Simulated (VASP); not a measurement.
Set up this calculation in VASP 6.6.1, as the native input.

```
Task                   : single point
Functional             : PBE
Potentials or basis    : VASP PAW PBE potentials, release 64 (Ca_sv, Sc_sv, C_h, N_h)
Cutoff                 : 1330 eV
k mesh                 : 2 × 2 × 4
Occupations            : gaussian, width 0.1 eV
Spin                   : collinear spin, ferromagnetic start
Starting moments       : [0.0, 0.0, 1.0, 1.0, 1.0, 1.0, 1.0, 1.0, 1.0, 1.0] μB
Dipole correction      : no
Further INCAR settings : ALGO = Normal; EDIFF = 1e-06; NBANDS = 44
```

The structure of CaScC4N4 lies in POSCAR:

```
CaScC4N4
1.0
    8.2699468277      0.0000000000      0.0000000000
    0.0000000000      8.2699468277      0.0000000000
    0.0000000000      0.0000000000      4.2190875122
Ca Sc C N
1 1 4 4
Direct
    0.0000000000      0.0000000000      0.0000000000
    0.5000000000      0.5000000000      0.0000000000
    0.2136434254      0.7863565746      0.0000000000
    0.7863565746      0.2136434254      0.0000000000
    0.2136434254      0.2136434254      0.0000000000
    0.7863565746      0.7863565746      0.0000000000
    0.3138734041      0.6861265959      0.0000000000
    0.6861265959      0.3138734041      0.0000000000
    0.3138734041      0.3138734041      0.0000000000
    0.6861265959      0.6861265959      0.0000000000
```

These files were run (other wordings do the same):

INCAR

```
SYSTEM = CaScC4N4
ALGO     = Normal         ! electronic algorithm
EDIFF    = 1E-6           ! SCF threshold, eV
ENCUT    = 1330           ! plane-wave cutoff, eV
GGA      = PE             ! functional
GGA_COMPAT= .False.      
ISIF     = 2              ! what is computed and relaxed
ISMEAR   = 0              ! smearing method
ISPIN    = 2              ! spin polarisation
LASPH    = .True.         ! aspherical terms in the spheres
LCHARG   = .False.        ! write CHGCAR
LMAXMIX  = 4              ! l up to which the mixer works
LORBIT   = 11             ! projections on sites
LREAL    = .False.        ! projectors in reciprocal space
LWAVE    = .False.        ! write WAVECAR
MAGMOM   = 0 0 1 1 1 1 1 1 1 1 ! initial moments
NBANDS   = 44             ! bands
NELM     = 200            ! most SCF steps
PREC     = Accurate       ! precision mode
SIGMA    = 0.1            ! smearing width, eV
```

KPOINTS

```
k-points
0
Gamma
  2 2 4
  0 0 0
```

Potentials or basis: VASP PAW PBE potentials, release 64 (Ca_sv, Sc_sv, C_h, N_h).

Launch:

```bash
$ cat potpaw_PBE.64/Ca_sv/POTCAR potpaw_PBE.64/Sc_sv/POTCAR potpaw_PBE.64/C_h/POTCAR potpaw_PBE.64/N_h/POTCAR > POTCAR
$ mpirun -np 1 vasp_std > vasp.out
```

It gave:

```yaml
Pressure: 0.1 GPa
Largest_force: 0.168 eV/Å
Net_moment: 0.95 μB per cell
Site_moments: Ca +0.01; Sc +0.47; C +0.01; N -0.00 μB
Valence_electrons_inside_the_program's_atomic_spheres: Ca 8.11; Sc 9.31; C 1.47; N 2.30
```

Caveat: the k points lie up to 0.38 Å⁻¹ apart; a moment this small can come from the mesh or the smearing.

Run time: 13 min on 1 thread of Intel(R) Xeon(R) 6975P-C (Granite Rapids), on a shared host, peak memory 1.8 GiB.
